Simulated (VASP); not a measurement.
# Cu (Im-3m) in VASP: single point with PBE

Aim: the single point of Cu with PBE.

Everything below comes from runs of VASP 6.6.1. Logs are shortened: lines on timing, memory, paths and dates and some standing lists are left out, and cuts for length are marked.

### Step 1. The cell of the first run

It takes space group Im-3m (No. 229, cubic). Conventional cell: a = 2.942 Å, b = 2.942 Å, c = 2.942 Å, α = 90.00°, β = 90.00°, γ = 90.00°. Within 3.4 Å of Cu (site symmetry m-3m) lie 14 Cu at 2.55 to 2.94 Å.

### Step 2. Single point, PBE (volume scaled by 1.06)

File INCAR:

```
SYSTEM = Cu
  PREC = Accurate
  ENCUT = 520
  EDIFF = 1E-6
  ISMEAR = -1
  SIGMA = 0.08
  LREAL = .False.
  LASPH = .True.
  NELM = 100
  ALGO = Normal
  ISIF = 2
  LWAVE = .False.
  LCHARG = .True.
  GGA = PE
  LELF = .True.
  LVHAR = .True.
  NBANDS = 12
```

File KPOINTS:

```
Automatic mesh
0
Gamma
  16 16 16
  0 0 0
```

File POSCAR:

```
Cu
1.0
   -1.4709088796      1.4709088796      1.4709088796
    1.4709088796     -1.4709088796      1.4709088796
    1.4709088796      1.4709088796     -1.4709088796
Cu
1
Direct
    0.0000000000      0.0000000000      0.0000000000
```

Potentials or basis: VASP PAW PBE potentials, release 64 (Cu).

The run is started by

```sh
$ cat potpaw_PBE.64/Cu/POTCAR > POTCAR
$ mpirun -np 1 vasp_std > vasp.out
```

OUTCAR:

```text
SYSTEM = Cu
   PREC = Accurate
   ENCUT = 520
   EDIFF = 1E-6
   ISMEAR = -1
   LREAL = .False.
   LASPH = .True.
   NELM = 100
   ISIF = 2
   GGA = PE

 ion  position               nearest neighbor table
   1  0.000  0.000  0.000-

  LATTYP: Found a body centered cubic cell.
 ALAT       =     2.9418177592

  Lattice vectors:

 A1 = (  -1.4709088796,   1.4709088796,   1.4709088796)
 A2 = (   1.4709088796,  -1.4709088796,   1.4709088796)
 A3 = (   1.4709088796,   1.4709088796,  -1.4709088796)

Analysis of symmetry for initial positions (statically):
=====================================================================
 Subroutine PRICEL returns:
 Original cell was already a primitive cell.

 Routine SETGRP: Setting up the symmetry group for a
 body centered cubic supercell.

 Subroutine GETGRP returns: Found 48 space group operations
 (whereof 48 operations were pure point group operations)
 out of a pool of 48 trial point group operations.

The static configuration has the point symmetry O_h .

Analysis of symmetry for dynamics (positions and initial velocities):
=====================================================================
 Subroutine PRICEL returns:
 Original cell was already a primitive cell.

 Routine SETGRP: Setting up the symmetry group for a
 body centered cubic supercell.

 Subroutine GETGRP returns: Found 48 space group operations
 (whereof 48 operations were pure point group operations)
 out of a pool of 48 trial point group operations.

The dynamic configuration has the point symmetry O_h .

 Subroutine INISYM returns: Found 48 space group operations
 (whereof 48 operations are pure point group operations),
 and found     1 'primitive' translations

----------------------------------------------------------------------------------------

                                     Primitive cell

  volume of cell :      12.7297

  direct lattice vectors                    reciprocal lattice vectors
    -1.470908880  1.470908880  1.470908880     0.000000000  0.339925883  0.339925883
     1.470908880 -1.470908880  1.470908880     0.339925883  0.000000000  0.339925883
     1.470908880  1.470908880 -1.470908880     0.339925883  0.339925883  0.000000000

  length of vectors
     2.547688913  2.547688913  2.547688913     0.480727794  0.480727794  0.480727794

  position of ions in fractional coordinates (direct lattice)
     0.000000000  0.000000000  0.000000000

  ion indices of the primitive-cell ions
   primitive index   ion index
                 1           1

----------------------------------------------------------------------------------------

 KPOINTS: Automatic mesh

Automatic generation of k-mesh.
 Grid dimensions read from file:
 generate k-points for:   16   16   16

 Generating k-lattice:

  Cartesian coordinates                     Fractional coordinates (reciprocal lattice)
     0.000000000  0.021245368  0.021245368     0.062500000  0.000000000  0.000000000
     0.021245368  0.000000000  0.021245368     0.000000000  0.062500000  0.000000000
     0.021245368  0.021245368  0.000000000     0.000000000  0.000000000  0.062500000

  Length of vectors
     0.030045487  0.030045487  0.030045487

  Shift w.r.t. Gamma in fractional coordinates (k-lattice)
     0.000000000  0.000000000  0.000000000

 Subroutine IBZKPT returns following result:
 ===========================================

 Found    145 irreducible k-points:

 Following reciprocal coordinates:
            Coordinates               Weight
  0.000000  0.000000  0.000000      1.000000
  0.062500  0.000000  0.000000     12.000000
  0.125000  0.000000  0.000000     12.000000
  0.187500  0.000000  0.000000     12.000000
  0.250000  0.000000  0.000000     12.000000
  0.312500  0.000000  0.000000     12.000000
[... 16 lines left out ...]
  0.187500  0.187500  0.000000     24.000000
  0.250000  0.187500  0.000000     48.000000
 [... further k-points ...]
   k-points           NKPTS =    145   k-points in BZ     NKDIM =    145   number of bands    NBANDS=     12
   number of dos      NEDOS =    301   number of ions     NIONS =      1
   total plane-waves  NPLWV =   8000
   dimension x,y,z NGX =    20 NGY =   20 NGZ =   20
   dimension x,y,z NGXF=    40 NGYF=   40 NGZF=   40
   ions per type =               1
   NGX,Y,Z   is equivalent  to a cutoff of  13.05, 13.05, 13.05 a.u.
   NGXF,Y,Z  is equivalent  to a cutoff of  26.10, 26.10, 26.10 a.u.
 SYSTEM =  Cu
   PREC   = accura    normal or accurate (medium, high low for compatibility)
   ISTART =      0    job   : 0-new  1-cont  2-samecut
   ICHARG =      2    charge: 1-file 2-atom 10-const
   ISPIN  =      1    spin polarized calculation?
   LNONCOLLINEAR =      F non collinear calculations
   LSORBIT =      F    spin-orbit coupling
   LASPH  =      T    aspherical Exc in radial PAW
   ENCUT  =  520.0 eV  38.22 Ry    6.18 a.u.   4.74  4.74  4.74*2*pi/ulx,y,z
   NELM   =    100;   NELMIN=  2; NELMDL= -5     # of ELM steps
   EDIFF  = 0.1E-05   stopping-criterion for ELM
   LREAL  =      F    real-space projection
   EDIFFG = 0.1E-04   stopping-criterion for IOM
   NSW    =      0    number of steps for IOM
   IBRION =     -1    ionic relax: 0-MD 1-quasi-New 2-CG
   NFREE  =      0    steps in history (QN), initial steepest desc. (CG)
   ISIF   =      2    stress and relaxation
   ISYM   =      2    0-nonsym 1-usesym 2-fastsym
   POTIM  = 0.5000    time-step for ionic-motion
   TEBEG  =    0.0;   TEEND  =   0.0 temperature during run
   PSTRESS=    0.0 pullay stress
   NELECT =      11.0000    total number of electrons
   NUPDOWN=      -1.0000    fix difference up-down
   EMIN   =  10.00;   EMAX   =-10.00  energy-range for DOS
   EFERMI =   0.00;   METHOD = LEGACY
   ISMEAR =    -1;   SIGMA  =   0.08  broadening in eV -4-tet -1-fermi 0-gaus
   EFERMI_NEDOS =   21; number of points for ismear=-14 and -15
   IALGO  =     38    algorithm
   IMIX   =      4    mixing-type and parameters
     AMIX     =   0.40;   BMIX     =  1.00
     AMIX_MAG =   1.60;   BMIX_MAG =  1.00
  volume/ion in A,a.u.               =      12.73        85.90
  Fermi-wavevector in a.u.,A,eV,Ry     =   1.559313  2.946674 33.081980  2.431457
  Thomas-Fermi vector in A             =   2.662690
   LORBIT       =      0    0 simple, 1 ext, 2 COOP (PROOUT), +10 PAW based schemes
   GGA     = PE    functional components
   LHFCALC =     F    Hartree Fock is set to
   AEXX    =    0.0000 exact exchange contribution
   IVDW    =     0    specifies the selected vdW correction
   LEPSILON=     F    determine dielectric tensor
   LRPA    =     F    only Hartree local field effects (RPA)
 non-spin polarized calculation
  energy-cutoff  :      520.00
  volume of cell :       12.73
 maximum number of plane-waves:       370
   NGX =  9   NGY =  9   NGZ =  9

 number of electron      11.0000014 magnetization

 Free energy of the ion-electron system (eV)
  ---------------------------------------------------
  ext. energy  EPLUGINS =         0.00000000
  ---------------------------------------------------
  free energy    TOTEN  =        -3.67806547 eV

  energy without entropy =       -3.66776121  energy(sigma->0) =       -3.67291334

 E-fermi :   6.6999     XC(G=0): -12.2985

 val. band max:        6.6712675966   @ k =  -0.3750   0.4375   0.1250
 cond. band min:       6.7213799207   @ k =   0.2500   0.1875   0.0625
 fundamental gap:      0.0501123241
 Fermi energy:         6.6998845038

 k-point     1 :       0.0000    0.0000    0.0000
  band No.  band energies     occupation
      1      -2.0974      2.00000
      2       3.8116      2.00000
      3       3.8116      2.00000
      4       3.8116      2.00000
      5       4.7168      2.00000
      6       4.7168      2.00000
      7      31.0276      0.00000
      8      31.0276      0.00000
      9      31.0276      0.00000
     10      33.4241      0.00000
     11      33.4241      0.00000
     12      33.4241      0.00000

 k-point     2 :       0.0625    0.0000    0.0000
  band No.  band energies     occupation
      1      -1.9546      2.00000
      2       3.7867      2.00000
      3       3.8108      2.00000
      4       3.8632      2.00000
      5       4.6926      2.00000
      6       4.7186      2.00000
      7      29.2718      0.00000
      8      30.5378      0.00000
      9      30.6037      0.00000
     10      31.9314      0.00000
     11      32.2461      0.00000
     12      32.6026      0.00000

 k-point     3 :       0.1250    0.0000    0.0000
  band No.  band energies     occupation
      1      -1.5321      2.00000
      2       3.7164      2.00000
      3       3.8021      2.00000
      4       4.0128      2.00000
      5       4.6364      2.00000
      6       4.7246      2.00000
      7      26.0595      0.00000
      8      29.0949      0.00000
      9      29.7815      0.00000
     10      29.9709      0.00000
     11      31.3987      0.00000
     12      32.7474      0.00000
[... 286 lines left out ...]
 k-point    23 :       0.1875    0.1875    0.0000
  band No.  band energies     occupation
      1       1.2673      2.00000
      2       3.4376      2.00000
      3       3.5040      2.00000
      4       4.5295      2.00000
      5       4.8175      2.00000
      6       5.2468      2.00000
      7      18.7295      0.00000
      8      18.9456      0.00000
      9      24.6659      0.00000
     10      30.4785      0.00000
     11      32.6180      0.00000
     12      36.5480      0.00000

 k-point    24 :       0.2500    0.1875    0.0000
  band No.  band energies     occupation
      1       2.0385      2.00000
      2       3.3292      2.00000
      3       3.5634      2.00000
      4       4.5722      2.00000
      5       4.8520      2.00000
      6       5.9060      1.99990
      7      15.9843      0.00000
      8      17.9854      0.00000
      9      23.8484      0.00000
     10      30.4531      0.00000
     11      33.2429      0.00000
     12      36.9993      0.00000

 [... further k-points ...]
[... 5 lines left out ...]
  --------------------------------------------------------------------------------------
  -------------------------------------------------------------------------------------
  Total       -0.5068166     -0.5068166     -0.5068166      0.0000000      0.0000000     -0.0000000
  in kB      -63.7887551    -63.7887551    -63.7887551      0.0000000      0.0000000     -0.0000000
  external PRESSURE =     -63.7887551 kB  Pullay stress =       0.0000000 kB

 VOLUME and BASIS-vectors are now :
 -----------------------------------------------------------------------------
  energy-cutoff  :      520.00
  volume of cell :       12.73
      direct lattice vectors                 reciprocal lattice vectors
    -1.470908880  1.470908880  1.470908880     0.000000000  0.339925883  0.339925883
     1.470908880 -1.470908880  1.470908880     0.339925883  0.000000000  0.339925883
     1.470908880  1.470908880 -1.470908880     0.339925883  0.339925883  0.000000000

 POSITION                                       TOTAL-FORCE (eV/Angst)
 -----------------------------------------------------------------------------------
      0.00000      0.00000      0.00000        -0.000000      0.000000      0.000000
 -----------------------------------------------------------------------------------
    total drift:                                0.000000     -0.000000      0.000000

  FREE ENERGIE OF THE ION-ELECTRON SYSTEM (eV)
  ---------------------------------------------------
  free  energy   TOTEN  =        -3.6780654657 eV

  energy  without entropy=       -3.6677612132  energy(sigma->0) =       -3.67291334
```

Run time: 25 s. Hardware: 1 thread of Intel Xeon Platinum 8259CL at 2.50GHz (Skylake/Cascade Lake), shared host; peak memory 0.13 GiB.

What came out:

```yaml
Free_energy: -3.6781 eV
Pressure: -6.4 GPa
```
